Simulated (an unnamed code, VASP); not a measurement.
**One calculation of Sb2S, two programs**

Contents of INCAR:

```
SYSTEM = Sb2S
ALGO = Normal ; EDIFF = 1E-7
EDIFFG = -0.04 ; ENCUT = 600
GGA = PE ; IBRION = 2
ISIF = 3 ; ISMEAR = 0
LASPH = .True. ; LCHARG = .False.
LREAL = .False. ; LWAVE = .False.
NELM = 80 ; NSW = 90
PREC = Accurate ; SIGMA = 0.1
```

The input KPOINTS:

```
k-points
0
Gamma
  6 6 6
  0 0 0
```

File POSCAR:

```
Sb2S
1.0
   -2.3919180600      2.3919180600      2.9642157300
    2.3919180600     -2.3919180600      2.9642157300
    2.3919180600      2.3919180600     -2.9642157300
Sb S
2 1
Direct
    0.2500000000      0.7500000000      0.5000000000
    0.7500000000      0.2500000000      0.5000000000
    0.0000000000      0.0000000000      0.0000000000
```

Input for the unnamed code:

```yaml
crystal:
  lattice:
    - [-2.39191806, 2.39191806, 2.96421573]
    - [2.39191806, -2.39191806, 2.96421573]
    - [2.39191806, 2.39191806, -2.96421573]
  atoms:
    - { symbol: Sb, position: [0.25, 0.75, 0.5] }
    - { symbol: Sb, position: [0.75, 0.25, 0.5] }
    - { symbol: S, position: [0.0, 0.0, 0.0] }
basis:
  ecutwfc: 420
kpoints:
  mp_grid: { grid: [6, 6, 6] }
hamiltonian:
  xc: pbe
scf:
  occupations: { method: gaussian, width: 0.1 }
  lower_state_search: "off"
output:
  forces: true
  stress: true
  eigenvalues: true
relax:
  adjacent_minimum: "off"
  f_tol: 0.04
  max_steps: 70
  cell: { stress_tol: 0.4 }
```

Change from the starting cell: species swapped into the HfH2 type (I4/mmm, No. 139).

Alike in both runs: task relaxation of cell and atoms; functional PBE; k mesh 6 × 6 × 6; occupations gaussian, width 0.1 eV; no spin polarisation.

|  | VASP | unnamed code |
| --- | --- | --- |
| version | VASP 6.6.1 | unnamed code |
| potentials or method | VASP PAW PBE potentials, release 64 (Sb, S), cutoff 600 eV | scalar-relativistic, plane waves, PAW |
| valence electrons in the cell | 16 | 36 |

VASP gave:

```
gap on the k mesh at the Fermi level, each at its own relaxed structure (eV) : none
relaxed volume (Å³/atom)                                                     : 27.06
relaxed cell length with the largest relative difference (Å)                 : 4.754
```

Q: Which values does the unnamed code return?

A: gap on the k mesh at the Fermi level, each at its own relaxed structure (eV): none; relaxed volume (Å³/atom): 27.16; relaxed cell length with the largest relative difference (Å): 4.760.

A gap of «none» marks a metal or a gap that the smearing closes. VASP's potentials hold 16 valence electrons a cell and the unnamed code's 36, so a difference there can come from the potentials and not from the codes.

Neither program's run includes spin-orbit coupling. Noted on VASP's run: the volume moved by over 15 %.

Time and hardware:

|  | unnamed code | VASP |
| --- | --- | --- |
| wall time | 73 s | not given |
| run on | 1 thread | 1 core |
| processor | Intel Xeon at 2.5 GHz (Skylake/Cascade Lake) | Intel Xeon Platinum 8259CL (Skylake/Cascade Lake) |
| launch command | `dft run input.yaml --threads 1 --pin off --max-ram 2560MiB --backend cpu --events-out ev --progress --plain --runs-dir out` | `mpirun -np 1 vasp_std > vasp.out` |

Each time is that of a single run on a shared host, so it is rough. The unnamed code's time covers its whole relaxation, of 6 steps. The unnamed code was a development build.
